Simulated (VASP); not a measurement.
# Cu3Te (Pm-3m) in VASP: a series of runs

Runs on Cu3Te. Level: PBE. Tasks: single point.

Program: VASP 6.6.1. These are calculated values, not measurements. Logs are shortened: lines on timing, memory, paths and dates and some standing lists are left out, and cuts for length are marked.

## (1) The cell of the first run

Symmetry: Pm-3m, No. 221, cubic system. The conventional cell has a = 3.947 Å, b = 3.947 Å, c = 3.947 Å, α = 90.00°, β = 90.00°, γ = 90.00°. Cu (site symmetry 4/mmm) has 8 Cu at 2.79 Å and 4 Te at 2.79 Å within 3.7 Å. Te (site symmetry m-3m) has 12 Cu at 2.79 Å within 3.7 Å.

## (2) Single point, PBE

INCAR reads:

```
SYSTEM = Cu3Te
PREC     = Accurate       ! precision mode
ENCUT    = 600            ! plane-wave cutoff, eV
EDIFF    = 1E-6           ! SCF threshold, eV
ISMEAR   = 1              ! smearing method
SIGMA    = 0.1            ! smearing width, eV
LREAL    = .FALSE.        ! projectors in reciprocal space
LASPH    = .TRUE.         ! aspherical terms in the spheres
NELM     = 120            ! most SCF steps
ALGO     = Normal         ! electronic algorithm
ISIF     = 2              ! what is computed and relaxed
LWAVE    = .FALSE.        ! write WAVECAR
LCHARG   = .FALSE.        ! write CHGCAR
GGA      = PE             ! functional
NBANDS   = 28             ! bands
GGA_COMPAT= .FALSE.
```

KPOINTS reads:

```
Automatic mesh
0
G
  7 7 7
  0 0 0
```

POSCAR reads:

```
Cu3Te
1.0
    3.9466620000      0.0000000000      0.0000000000
    0.0000000000      3.9466620000      0.0000000000
    0.0000000000      0.0000000000      3.9466620000
Cu Te
3 1
Direct
    0.0000000000      0.5000000000      0.5000000000
    0.5000000000      0.0000000000      0.5000000000
    0.5000000000      0.5000000000      0.0000000000
    0.0000000000      0.0000000000      0.0000000000
```

Potentials or basis: VASP PAW PBE potentials, release 64 (Cu, Te).

Run with:

```console
> cat potpaw_PBE.64/Cu/POTCAR potpaw_PBE.64/Te/POTCAR > POTCAR
> mpirun -np 1 vasp_std > vasp.out
```

OUTCAR:

```text
SYSTEM = Cu3Te
   PREC = Accurate
   ENCUT = 600
   EDIFF = 1E-6
   ISMEAR = 1
   LREAL = .FALSE.
   LASPH = .TRUE.
   NELM = 120
   ISIF = 2
   GGA = PE

 ion  position               nearest neighbor table
   1  0.000  0.500  0.500-   2 2.79   3 2.79   4 2.79   3 2.79   4 2.79   2 2.79   4 2.79   4 2.79
                             2 2.79   3 2.79   3 2.79   2 2.79
   2  0.500  0.000  0.500-   1 2.79   3 2.79   4 2.79   3 2.79   4 2.79   1 2.79   3 2.79   3 2.79
                             1 2.79   4 2.79   4 2.79   1 2.79
   3  0.500  0.500  0.000-   1 2.79   2 2.79   4 2.79   1 2.79   2 2.79   2 2.79   4 2.79   2 2.79
                             1 2.79   4 2.79   1 2.79   4 2.79
   4  0.000  0.000  0.000-   1 2.79   2 2.79   3 2.79   1 2.79   2 2.79   1 2.79   3 2.79   1 2.79
                             2 2.79   3 2.79   2 2.79   3 2.79

  LATTYP: Found a simple cubic cell.
 ALAT       =     3.9466620000

  Lattice vectors:

 A1 = (   3.9466620000,   0.0000000000,   0.0000000000)
 A2 = (   0.0000000000,   3.9466620000,   0.0000000000)
 A3 = (   0.0000000000,   0.0000000000,   3.9466620000)

Analysis of symmetry for initial positions (statically):
=====================================================================
 Subroutine PRICEL returns:
 Original cell was already a primitive cell.

 Routine SETGRP: Setting up the symmetry group for a
 simple cubic supercell.

 Subroutine GETGRP returns: Found 48 space group operations
 (whereof 48 operations were pure point group operations)
 out of a pool of 48 trial point group operations.

The static configuration has the point symmetry O_h .

Analysis of symmetry for dynamics (positions and initial velocities):
=====================================================================
 Subroutine PRICEL returns:
 Original cell was already a primitive cell.

 Routine SETGRP: Setting up the symmetry group for a
 simple cubic supercell.

 Subroutine GETGRP returns: Found 48 space group operations
 (whereof 48 operations were pure point group operations)
 out of a pool of 48 trial point group operations.

The dynamic configuration has the point symmetry O_h .

 Subroutine INISYM returns: Found 48 space group operations
 (whereof 48 operations are pure point group operations),
 and found     1 'primitive' translations

----------------------------------------------------------------------------------------

                                     Primitive cell

  volume of cell :      61.4738

  direct lattice vectors                    reciprocal lattice vectors
     3.946662000  0.000000000  0.000000000     0.253378678  0.000000000  0.000000000
     0.000000000  3.946662000  0.000000000     0.000000000  0.253378678  0.000000000
     0.000000000  0.000000000  3.946662000     0.000000000  0.000000000  0.253378678

  length of vectors
     3.946662000  3.946662000  3.946662000     0.253378678  0.253378678  0.253378678

  position of ions in fractional coordinates (direct lattice)
     0.000000000  0.500000000  0.500000000
     0.500000000  0.000000000  0.500000000
     0.500000000  0.500000000  0.000000000
     0.000000000  0.000000000  0.000000000

  ion indices of the primitive-cell ions
   primitive index   ion index
                 1           1
                 2           2
                 3           3
                 4           4

----------------------------------------------------------------------------------------

 KPOINTS: Automatic mesh

Automatic generation of k-mesh.
 Grid dimensions read from file:
 generate k-points for:    7    7    7

 Generating k-lattice:

  Cartesian coordinates                     Fractional coordinates (reciprocal lattice)
     0.036196954  0.000000000  0.000000000     0.142857143  0.000000000  0.000000000
     0.000000000  0.036196954  0.000000000     0.000000000  0.142857143  0.000000000
     0.000000000  0.000000000  0.036196954     0.000000000  0.000000000  0.142857143

  Length of vectors
     0.036196954  0.036196954  0.036196954

  Shift w.r.t. Gamma in fractional coordinates (k-lattice)
     0.000000000  0.000000000  0.000000000

 Subroutine IBZKPT returns following result:
 ===========================================

 Found     20 irreducible k-points:

 Following reciprocal coordinates:
            Coordinates               Weight
  0.000000  0.000000  0.000000      1.000000
  0.142857  0.000000  0.000000      6.000000
  0.285714  0.000000  0.000000      6.000000
  0.428571  0.000000  0.000000      6.000000
  0.142857  0.142857  0.000000     12.000000
  0.285714  0.142857  0.000000     24.000000
[... 12 lines left out ...]
  0.428571  0.428571  0.285714     24.000000
  0.428571  0.428571  0.428571      8.000000
   k-points           NKPTS =     20   k-points in BZ     NKDIM =     20   number of bands    NBANDS=     28
   number of dos      NEDOS =    301   number of ions     NIONS =      4
   total plane-waves  NPLWV =  32768
   dimension x,y,z NGX =    32 NGY =   32 NGZ =   32
   dimension x,y,z NGXF=    64 NGYF=   64 NGZF=   64
   ions per type =               3   1
   NGX,Y,Z   is equivalent  to a cutoff of  13.48, 13.48, 13.48 a.u.
   NGXF,Y,Z  is equivalent  to a cutoff of  26.96, 26.96, 26.96 a.u.
 SYSTEM =  Cu3Te
   PREC   = accura    normal or accurate (medium, high low for compatibility)
   ISTART =      0    job   : 0-new  1-cont  2-samecut
   ICHARG =      2    charge: 1-file 2-atom 10-const
   ISPIN  =      1    spin polarized calculation?
   LNONCOLLINEAR =      F non collinear calculations
   LSORBIT =      F    spin-orbit coupling
   LASPH  =      T    aspherical Exc in radial PAW
   ENCUT  =  600.0 eV  44.10 Ry    6.64 a.u.   7.88  7.88  7.88*2*pi/ulx,y,z
   NELM   =    120;   NELMIN=  2; NELMDL= -5     # of ELM steps
   EDIFF  = 0.1E-05   stopping-criterion for ELM
   LREAL  =      F    real-space projection
   EDIFFG = 0.1E-04   stopping-criterion for IOM
   NSW    =      0    number of steps for IOM
   IBRION =     -1    ionic relax: 0-MD 1-quasi-New 2-CG
   NFREE  =      0    steps in history (QN), initial steepest desc. (CG)
   ISIF   =      2    stress and relaxation
   ISYM   =      2    0-nonsym 1-usesym 2-fastsym
   POTIM  = 0.5000    time-step for ionic-motion
   TEBEG  =    0.0;   TEEND  =   0.0 temperature during run
   PSTRESS=    0.0 pullay stress
   NELECT =      39.0000    total number of electrons
   NUPDOWN=      -1.0000    fix difference up-down
   EMIN   =  10.00;   EMAX   =-10.00  energy-range for DOS
   EFERMI =   0.00;   METHOD = LEGACY
   ISMEAR =     1;   SIGMA  =   0.10  broadening in eV -4-tet -1-fermi 0-gaus
   EFERMI_NEDOS =   21; number of points for ismear=-14 and -15
   IALGO  =     38    algorithm
   IMIX   =      4    mixing-type and parameters
     AMIX     =   0.40;   BMIX     =  1.00
     AMIX_MAG =   1.60;   BMIX_MAG =  1.00
  volume/ion in A,a.u.               =      15.37       103.71
  Fermi-wavevector in a.u.,A,eV,Ry     =   1.406694  2.658267 26.923062  1.978789
  Thomas-Fermi vector in A             =   2.529029
   LORBIT       =      0    0 simple, 1 ext, 2 COOP (PROOUT), +10 PAW based schemes
   GGA     = PE    functional components
   LHFCALC =     F    Hartree Fock is set to
   AEXX    =    0.0000 exact exchange contribution
   IVDW    =     0    specifies the selected vdW correction
   LEPSILON=     F    determine dielectric tensor
   LRPA    =     F    only Hartree local field effects (RPA)
 non-spin polarized calculation
 Methfessel and Paxton  Order N= 1 SIGMA  =   0.10
  energy-cutoff  :      600.00
  volume of cell :       61.47
 maximum number of plane-waves:      2103
 NGX is ok and might be reduce to    32

 number of electron      39.0000049 magnetization

 Free energy of the ion-electron system (eV)
  ---------------------------------------------------
  ext. energy  EPLUGINS =         0.00000000
  ---------------------------------------------------
  free energy    TOTEN  =       -13.74532396 eV

  energy without entropy =      -13.74337542  energy(sigma->0) =      -13.74467445

 E-fermi :   9.0045     XC(G=0): -11.7893

 val. band max:        8.9826670953   @ k =   0.2857   0.2857   0.2857
 cond. band min:       9.0506197960   @ k =   0.1429   0.1429   0.0000
 fundamental gap:      0.0679527008
 Fermi energy:         9.0044578181

 k-point     1 :       0.0000    0.0000    0.0000
  band No.  band energies     occupation
      1      -5.0726      2.00000
      2       3.7767      2.00000
      3       4.5834      2.00000
      4       4.5834      2.00000
      5       4.8911      2.00000
      6       4.8911      2.00000
[... 20 lines left out ...]
     27      17.3502      0.00000
     28      17.3502      0.00000

 k-point     2 :       0.1429    0.0000    0.0000
  band No.  band energies     occupation
      1      -4.9372      2.00000
      2       3.2456      2.00000
      3       4.1746      2.00000
      4       4.6482      2.00000
      5       4.6482      2.00000
      6       4.6838      2.00000
[... 20 lines left out ...]
     27      16.8899      0.00000
     28      16.8899      0.00000

 k-point     3 :       0.2857    0.0000    0.0000
  band No.  band energies     occupation
      1      -4.5842      2.00000
      2       1.7566      2.00000
      3       4.3211      2.00000
      4       4.3211      2.00000
      5       4.3645      2.00000
      6       4.9480      2.00000
[... 20 lines left out ...]
     27      17.2893      0.00000
     28      17.2893      0.00000

 k-point     4 :       0.4286    0.0000    0.0000
  band No.  band energies     occupation
      1      -4.2256      2.00000
      2       0.7230      2.00000
      3       4.1398      2.00000
      4       4.1398      2.00000
      5       4.6226      2.00000
      6       5.0890      2.00000
[... 454 lines left out ...]
     27      19.4910      0.00000
     28      20.0337      0.00000

 k-point    19 :       0.4286    0.4286    0.2857
  band No.  band energies     occupation
      1      -3.3046      2.00000
      2       2.3203      2.00000
      3       2.5266      2.00000
      4       3.5466      2.00000
      5       4.5482      2.00000
      6       4.9525      2.00000
[... 20 lines left out ...]
     27      20.3735      0.00000
     28      20.4603      0.00000

 k-point    20 :       0.4286    0.4286    0.4286
  band No.  band energies     occupation
      1      -3.1423      2.00000
      2       2.8277      2.00000
      3       3.1711      2.00000
      4       3.1711      2.00000
      5       4.4967      2.00000
      6       4.4967      2.00000
[... 20 lines left out ...]
     27      22.3325      0.00000
     28      22.3327      0.00000

------------------------ aborting loop because EDIFF is reached ----------------------------------------

  FORCE on cell =-STRESS in cart. coord.  units (eV):
  Direction    XX          YY          ZZ          XY          YZ          ZX
  --------------------------------------------------------------------------------------
  -------------------------------------------------------------------------------------
  Total        0.6379769      0.6379769      0.6379769     -0.0000000     -0.0000000      0.0000000
  in kB       16.6274522     16.6274522     16.6274522     -0.0000000     -0.0000000      0.0000000
  external PRESSURE =      16.6274522 kB  Pullay stress =       0.0000000 kB

 VOLUME and BASIS-vectors are now :
 -----------------------------------------------------------------------------
  energy-cutoff  :      600.00
  volume of cell :       61.47
      direct lattice vectors                 reciprocal lattice vectors
     3.946662000  0.000000000  0.000000000     0.253378678  0.000000000  0.000000000
     0.000000000  3.946662000  0.000000000     0.000000000  0.253378678  0.000000000
     0.000000000  0.000000000  3.946662000     0.000000000  0.000000000  0.253378678

 POSITION                                       TOTAL-FORCE (eV/Angst)
 -----------------------------------------------------------------------------------
      0.00000      1.97333      1.97333         0.000000      0.000000      0.000000
      1.97333      0.00000      1.97333         0.000000      0.000000      0.000000
      1.97333      1.97333      0.00000         0.000000      0.000000      0.000000
      0.00000      0.00000      0.00000         0.000000      0.000000      0.000000
 -----------------------------------------------------------------------------------
    total drift:                                0.000000     -0.000000     -0.000000

  FREE ENERGIE OF THE ION-ELECTRON SYSTEM (eV)
  ---------------------------------------------------
  free  energy   TOTEN  =       -13.7453239577 eV

  energy  without entropy=      -13.7433754220  energy(sigma->0) =      -13.74467445
```

Wall time 33 s (1 thread of Intel Xeon 8481C, shared host); peak memory 0.2 GiB.

Results:

| Property | Result |
| --- | --- |
| Free energy | -13.7453 eV |
| Pressure | 1.7 GPa |
| Band gap on the k mesh | zero (an odd number of electrons rules out a gap without spin polarisation) |

Caveat: spin-orbit coupling is left out, which moves the levels of the heavy elements.

## (3) Single point, PBE

INCAR reads:

```
SYSTEM = Cu3Te
PREC = Accurate
ENCUT = 600
EDIFF = 1E-6
ISMEAR = 1
SIGMA = 0.1
LREAL = .False.
LASPH = .True.
NELM = 120
ALGO = Normal
ISIF = 2
LWAVE = .False.
LCHARG = .False.
GGA = PE
NBANDS = 28
GGA_COMPAT = .False.
```

KPOINTS reads:

```
regular mesh
0
Gamma
  4 4 4
  0 0 0
```

POSCAR is that of step 2.

Potentials or basis: VASP PAW PBE potentials, release 64 (Cu, Te).

Run with:

```console
> cat potpaw_PBE.64/Cu/POTCAR potpaw_PBE.64/Te/POTCAR > POTCAR
> mpirun -np 1 vasp_std > vasp.out
```

Run time: 53 s. Hardware: 1 thread of Intel Xeon 8481C, shared host; peak memory 0.18 GiB.

It converged, with:

| Property | Result |
| --- | --- |
| Free energy | -13.6285 eV |
| Pressure | 1.8 GPa |
| Band gap on the k mesh | zero (an odd number of electrons rules out a gap without spin polarisation) |

Levels at points of the mesh, in eV from the Fermi level:
```csv
k point,band 18,band 19,band 20,band 21,band 22,band 23
"(0.00, 0.00, 0.00)",-2.21,-2.21,-1.21,2.64,2.64,6.08
"(0.50, 0.00, 0.00)",-0.48,-0.48,-0.08,2.70,2.70,3.07
"(0.50, 0.50, 0.00)",-1.96,-1.96,0.76,2.46,4.76,4.76
"(0.50, 0.50, 0.50)",-2.34,-2.34,-1.47,0.45,0.45,0.45
```

Caveat: the k points lie up to 0.40 Å⁻¹ apart, too coarse for converged energies and pressures of a metal; spin-orbit coupling is left out, which moves the levels of the heavy elements.

The gap in the log of VASP goes by the Fermi energy; the results here count the filled bands.